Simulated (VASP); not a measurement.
# MgSnO2 (Cmmm) in VASP: single point with PBE

Aim: the single point of MgSnO2 with PBE.

Everything below comes from runs of VASP 6.6.1. Logs are shortened: lines on timing, memory, paths and dates and some standing lists are left out, and cuts for length are marked.

**1. The cell of the first run**

The structure is orthorhombic, space group Cmmm (No. 65). Conventional cell: a = 6.171 Å, b = 6.530 Å, c = 3.494 Å, α = 90.00°, β = 90.00°, γ = 90.00°. Within 2.5 Å of Mg (site symmetry mmm) lie 2 O at 1.91 Å. Sn (site symmetry mmm) has 4 O at 2.21 Å within 2.9 Å. Within 2.5 Å of O (site symmetry m2m) lie 1 Mg at 1.91 Å and 2 Sn at 2.21 Å.

The cell was generated, and may not be a known phase.

**2. Single point, PBE**

The input, INCAR:

```
PREC = Accurate ; ENCUT = 600
EDIFF = 1E-6 ; ISMEAR = 0
SIGMA = 0.15 ; LREAL = F
LASPH = T ; NELM = 120
ALGO = Normal ; ISIF = 2
LWAVE = F ; LCHARG = F
GGA = PE ; NBANDS = 22
GGA_COMPAT = F
```

The input, KPOINTS:

```
regular mesh
0
Gamma
  4 4 4
```

The input, POSCAR:

```
MgSnO2
1.0
    3.0856518851     -3.2650283848      0.0000000000
    3.0856518851      3.2650283848      0.0000000000
    0.0000000000      0.0000000000      3.4939432361
Mg Sn O
1 1 2
Direct
    0.5000000000      0.5000000000      0.0000000000
    0.0000000000      0.0000000000      0.5000000000
    0.7928864337      0.2071135663      0.0000000000
    0.2071135663      0.7928864337      0.0000000000
```

Potentials or basis: VASP PAW PBE potentials, release 64 (Mg, Sn_d, O).

On the command line:

```
> cat potpaw_PBE.64/Mg/POTCAR potpaw_PBE.64/Sn_d/POTCAR potpaw_PBE.64/O/POTCAR > POTCAR
> mpirun -np 1 vasp_std > vasp.out
```

OUTCAR:

```text
PREC = Accurate
   ENCUT = 600
   EDIFF = 1E-6
   ISMEAR = 0
   LREAL = F
   LASPH = T
   NELM = 120
   ISIF = 2
   GGA = PE

 ion  position               nearest neighbor table
   1  0.500  0.500  0.000-   3 1.91   4 1.91   2 3.55   2 3.55   2 3.55   2 3.55   2 3.70   2 3.70
                             2 3.70   2 3.70
   2  0.000  0.000  0.500-   3 2.21   4 2.21   3 2.21   4 2.21   1 3.55   1 3.55   1 3.55   1 3.55
                             1 3.70   1 3.70   1 3.70   1 3.70
   3  0.793  0.207  0.000-   1 1.91   2 2.21   2 2.21
   4  0.207  0.793  0.000-   1 1.91   2 2.21   2 2.21

  LATTYP: Found a base centered orthorhombic cell.
 ALAT       =     6.1713037702
 B/A-ratio  =     1.0581324486
 C/A-ratio  =     0.5661596587

  Lattice vectors:

 A1 = (   3.0856518851,  -3.2650283848,   0.0000000000)
 A2 = (   3.0856518851,   3.2650283848,   0.0000000000)
 A3 = (   0.0000000000,   0.0000000000,   3.4939432361)

Analysis of symmetry for initial positions (statically):
=====================================================================
 Subroutine PRICEL returns:
 Original cell was already a primitive cell.

 Routine SETGRP: Setting up the symmetry group for a
 base centered orthorhombic supercell.

 Subroutine GETGRP returns: Found  8 space group operations
 (whereof  8 operations were pure point group operations)
 out of a pool of  8 trial point group operations.

The static configuration has the point symmetry D_2h.

Analysis of symmetry for dynamics (positions and initial velocities):
=====================================================================
 Subroutine PRICEL returns:
 Original cell was already a primitive cell.

 Routine SETGRP: Setting up the symmetry group for a
 base centered orthorhombic supercell.

 Subroutine GETGRP returns: Found  8 space group operations
 (whereof  8 operations were pure point group operations)
 out of a pool of  8 trial point group operations.

The dynamic configuration has the point symmetry D_2h.

 Subroutine INISYM returns: Found  8 space group operations
 (whereof  8 operations are pure point group operations),
 and found     1 'primitive' translations

----------------------------------------------------------------------------------------

                                     Primitive cell

  volume of cell :      70.4011

  direct lattice vectors                    reciprocal lattice vectors
     3.085651885 -3.265028385  0.000000000     0.162040314 -0.153138025  0.000000000
     3.085651885  3.265028385  0.000000000     0.162040314  0.153138025  0.000000000
     0.000000000  0.000000000  3.493943236     0.000000000  0.000000000  0.286209573

  length of vectors
     4.492400017  4.492400017  3.493943236     0.222953623  0.222953623  0.286209573

  position of ions in fractional coordinates (direct lattice)
     0.500000000  0.500000000  0.000000000
     0.000000000  0.000000000  0.500000000
     0.792886434  0.207113566  0.000000000
     0.207113566  0.792886434  0.000000000

  ion indices of the primitive-cell ions
   primitive index   ion index
                 1           1
                 2           2
                 3           3
                 4           4

----------------------------------------------------------------------------------------

 KPOINTS: regular mesh

Automatic generation of k-mesh.
 Grid dimensions read from file:
 generate k-points for:    4    4    4

 Generating k-lattice:

  Cartesian coordinates                     Fractional coordinates (reciprocal lattice)
     0.040510078 -0.038284506  0.000000000     0.250000000  0.000000000  0.000000000
     0.040510078  0.038284506  0.000000000     0.000000000  0.250000000  0.000000000
     0.000000000  0.000000000  0.071552393     0.000000000  0.000000000  0.250000000

  Length of vectors
     0.055738406  0.055738406  0.071552393

  Shift w.r.t. Gamma in fractional coordinates (k-lattice)
     0.000000000  0.000000000  0.000000000

 Subroutine IBZKPT returns following result:
 ===========================================

 Found     21 irreducible k-points:

 Following reciprocal coordinates:
            Coordinates               Weight
  0.000000  0.000000  0.000000      1.000000
  0.250000  0.000000  0.000000      4.000000
  0.500000  0.000000  0.000000      2.000000
  0.250000  0.250000  0.000000      2.000000
  0.500000  0.250000  0.000000      4.000000
 -0.250000  0.250000  0.000000      2.000000
[... 13 lines left out ...]
 -0.250000  0.250000  0.500000      2.000000
  0.500000  0.500000  0.500000      1.000000
   k-points           NKPTS =     21   k-points in BZ     NKDIM =     21   number of bands    NBANDS=     22
   number of dos      NEDOS =    301   number of ions     NIONS =      4
   total plane-waves  NPLWV =  36288
   dimension x,y,z NGX =    36 NGY =   36 NGZ =   28
   dimension x,y,z NGXF=    72 NGYF=   72 NGZF=   56
   ions per type =               1   1   2
   NGX,Y,Z   is equivalent  to a cutoff of  13.32, 13.32, 13.32 a.u.
   NGXF,Y,Z  is equivalent  to a cutoff of  26.64, 26.64, 26.65 a.u.
 SYSTEM =  unknown system
   PREC   = accura    normal or accurate (medium, high low for compatibility)
   ISTART =      0    job   : 0-new  1-cont  2-samecut
   ICHARG =      2    charge: 1-file 2-atom 10-const
   ISPIN  =      1    spin polarized calculation?
   LNONCOLLINEAR =      F non collinear calculations
   LSORBIT =      F    spin-orbit coupling
   LASPH  =      T    aspherical Exc in radial PAW
   ENCUT  =  600.0 eV  44.10 Ry    6.64 a.u.   8.97  8.97  6.98*2*pi/ulx,y,z
   NELM   =    120;   NELMIN=  2; NELMDL= -5     # of ELM steps
   EDIFF  = 0.1E-05   stopping-criterion for ELM
   LREAL  =      F    real-space projection
   EDIFFG = 0.1E-04   stopping-criterion for IOM
   NSW    =      0    number of steps for IOM
   IBRION =     -1    ionic relax: 0-MD 1-quasi-New 2-CG
   NFREE  =      0    steps in history (QN), initial steepest desc. (CG)
   ISIF   =      2    stress and relaxation
   ISYM   =      2    0-nonsym 1-usesym 2-fastsym
   POTIM  = 0.5000    time-step for ionic-motion
   TEBEG  =    0.0;   TEEND  =   0.0 temperature during run
   PSTRESS=    0.0 pullay stress
   NELECT =      28.0000    total number of electrons
   NUPDOWN=      -1.0000    fix difference up-down
   EMIN   =  10.00;   EMAX   =-10.00  energy-range for DOS
   EFERMI =   0.00;   METHOD = LEGACY
   ISMEAR =     0;   SIGMA  =   0.15  broadening in eV -4-tet -1-fermi 0-gaus
   EFERMI_NEDOS =   21; number of points for ismear=-14 and -15
   IALGO  =     38    algorithm
   IMIX   =      4    mixing-type and parameters
     AMIX     =   0.40;   BMIX     =  1.00
     AMIX_MAG =   1.60;   BMIX_MAG =  1.00
  volume/ion in A,a.u.               =      17.60       118.77
  Fermi-wavevector in a.u.,A,eV,Ry     =   1.203929  2.275096 19.720902  1.449445
  Thomas-Fermi vector in A             =   2.339669
   LORBIT       =      0    0 simple, 1 ext, 2 COOP (PROOUT), +10 PAW based schemes
   GGA     = PE    functional components
   LHFCALC =     F    Hartree Fock is set to
   AEXX    =    0.0000 exact exchange contribution
   IVDW    =     0    specifies the selected vdW correction
   LEPSILON=     F    determine dielectric tensor
   LRPA    =     F    only Hartree local field effects (RPA)
 non-spin polarized calculation
 Gauss-broadening in eV      SIGMA  =   0.15
  energy-cutoff  :      600.00
  volume of cell :       70.40
 maximum number of plane-waves:      2368
   NGX = 17   NGY = 17   NGZ = 13

 number of electron      27.9999994 magnetization

 Free energy of the ion-electron system (eV)
  ---------------------------------------------------
  ext. energy  EPLUGINS =         0.00000000
  ---------------------------------------------------
  free energy    TOTEN  =       -19.59547384 eV

  energy without entropy =      -19.57735719  energy(sigma->0) =      -19.58641552

 E-fermi :   4.2942     XC(G=0):  -9.3079

 val. band max:        4.2378896550   @ k =   0.2500   0.2500   0.2500
 cond. band min:       4.3952448012   @ k =   0.5000   0.2500   0.0000
 fundamental gap:      0.1573551462
 Fermi energy:         4.2941751586

 k-point     1 :       0.0000    0.0000    0.0000
  band No.  band energies     occupation
      1     -17.4946      2.00000
      2     -17.2889      2.00000
      3     -17.2061      2.00000
      4     -17.2019      2.00000
      5     -17.1774      2.00000
      6     -14.1912      2.00000
[... 14 lines left out ...]
     21      13.5241      0.00000
     22      14.1906      0.00000

 k-point     2 :       0.2500    0.0000    0.0000
  band No.  band energies     occupation
      1     -17.4938      2.00000
      2     -17.2862      2.00000
      3     -17.2061      2.00000
      4     -17.2022      2.00000
      5     -17.1779      2.00000
      6     -14.1077      2.00000
[... 14 lines left out ...]
     21      13.3185      0.00000
     22      13.8449      0.00000

 k-point     3 :       0.5000    0.0000    0.0000
  band No.  band energies     occupation
      1     -17.4931      2.00000
      2     -17.2835      2.00000
      3     -17.2060      2.00000
      4     -17.2025      2.00000
      5     -17.1783      2.00000
      6     -13.9834      2.00000
[... 14 lines left out ...]
     21      13.5933      0.00000
     22      14.5290      0.00000
[... 401 lines left out ...]
 k-point    20 :      -0.2500    0.2500    0.5000
  band No.  band energies     occupation
      1     -17.5286      2.00000
      2     -17.3225      2.00000
      3     -17.2768      2.00000
      4     -17.2419      2.00000
      5     -17.0776      2.00000
      6     -13.9289      2.00000
[... 14 lines left out ...]
     21      13.2549      0.00000
     22      13.5317      0.00000

 k-point    21 :       0.5000    0.5000    0.5000
  band No.  band energies     occupation
      1     -17.5347      2.00000
      2     -17.3246      2.00000
      3     -17.2719      2.00000
      4     -17.2434      2.00000
      5     -17.0759      2.00000
      6     -13.8690      2.00000
[... 14 lines left out ...]
     21      13.7594      0.00000
     22      15.4126      0.00000

------------------------ aborting loop because EDIFF is reached ----------------------------------------

  FORCE on cell =-STRESS in cart. coord.  units (eV):
  Direction    XX          YY          ZZ          XY          YZ          ZX
  --------------------------------------------------------------------------------------
  -------------------------------------------------------------------------------------
  Total        0.0670349      0.0583266      0.0648682      0.0000000      0.0000000      0.0000000
  in kB        1.5255685      1.3273869      1.4762598      0.0000000      0.0000000      0.0000000
  external PRESSURE =       1.4430717 kB  Pullay stress =       0.0000000 kB

 VOLUME and BASIS-vectors are now :
 -----------------------------------------------------------------------------
  energy-cutoff  :      600.00
  volume of cell :       70.40
      direct lattice vectors                 reciprocal lattice vectors
     3.085651885 -3.265028385  0.000000000     0.162040314 -0.153138025  0.000000000
     3.085651885  3.265028385  0.000000000     0.162040314  0.153138025  0.000000000
     0.000000000  0.000000000  3.493943236     0.000000000  0.000000000  0.286209573

 POSITION                                       TOTAL-FORCE (eV/Angst)
 -----------------------------------------------------------------------------------
      3.08565      0.00000      0.00000         0.000000      0.000000      0.000000
      0.00000      0.00000      1.74697         0.000000      0.000000      0.000000
      3.08565     -1.91257      0.00000         0.000000      0.039228      0.000000
      3.08565      1.91257      0.00000         0.000000     -0.039228      0.000000
 -----------------------------------------------------------------------------------
    total drift:                                0.000000     -0.000000     -0.000000

  FREE ENERGIE OF THE ION-ELECTRON SYSTEM (eV)
  ---------------------------------------------------
  free  energy   TOTEN  =       -19.5954738428 eV

  energy  without entropy=      -19.5773571884  energy(sigma->0) =      -19.58641552
```

Run time: 27 s. Hardware: 1 thread of Intel Xeon 8481C, shared host; peak memory 0.2 GiB.

Results:

```yaml
Free_energy: -19.5955 eV
Pressure: 0.1 GPa
Largest_force: 0.039 eV/Å
Band_gap_on_the_k_mesh: zero (bands 14 and 15 overlap by 1.33 eV)
```

Forces in eV/Å, atoms in the order of the input:
```
Mg   0.000  0.000  0.000
Sn   0.000  0.000  0.000
O    0.000  0.039  0.000
O    0.000 -0.039  0.000
```

Levels at points of the mesh, in eV from the Fermi level:
```csv
k point,band 11,band 12,band 13,band 14,band 15,band 16,band 17,band 18
"(0.00, 0.00, 0.00)",-3.53,-3.41,-2.96,-2.81,0.47,3.09,4.34,7.48
"(0.50, 0.00, 0.00)",-3.52,-3.16,-2.93,-1.26,-0.18,3.45,4.92,5.47
"(0.50, 0.50, 0.00)",-3.20,-3.01,-1.94,-0.94,0.97,1.49,1.57,6.89
"(0.00, 0.00, 0.50)",-3.37,-2.93,-2.20,0.92,1.41,1.92,2.12,4.76
"(0.50, 0.00, 0.50)",-3.64,-2.90,-2.78,-0.22,0.45,4.36,4.41,4.95
"(0.50, 0.50, 0.50)",-4.01,-2.78,-1.91,-0.94,-0.41,3.91,4.85,5.23
```

Caveat: the k points lie up to 0.45 Å⁻¹ apart, too coarse for converged energies and pressures of a metal; spin-orbit coupling is left out, which moves the levels of the heavy elements.

The gap in the log of VASP goes by the Fermi energy; the results here count the filled bands.